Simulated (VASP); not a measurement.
Ti, 2 atoms in the cell. It takes space group P6_3/mmc (No. 194, hexagonal). The conventional cell has a = 2.950 Å, b = 2.950 Å, c = 4.680 Å, α = 90.00°, β = 90.00°, γ = 120.00°. Within 3.8 Å of Ti (site symmetry -6m2) lie 12 Ti at 2.89 to 2.95 Å. 

- Program: VASP 6.6.1
- Task: relaxation of shape and atoms at fixed volume
- Functional: PBEsol
- Potentials or basis: VASP PAW PBE potentials, release 64 (Ti_sv)
- Cutoff: 500 eV
- k mesh: 11 × 11 × 6
- Occupations: fermi-dirac, width 0.05 eV
- Spin: no spin polarisation
- Dipole correction: no
- Further INCAR settings: ALGO = Normal; EDIFF = 1e-07; IBRION = 2; EDIFFG = -0.01; NSW = 50; ISIF = 4

Potentials or basis: VASP PAW PBE potentials, release 64 (Ti_sv).

Run with:

```sh
$ cat potpaw_PBE.64/Ti_sv/POTCAR > POTCAR
$ mpirun -np 1 vasp_std > vasp.out
```

Hardware: 1 thread of Intel Xeon 8481C, on a shared host.

Estimate the wall time of this run.

Run time: 67 s on 1 thread of Intel Xeon 8481C (shared host), peak memory 0.17 GiB. Counts: scf iterations 27, k points 64, ion steps 3.
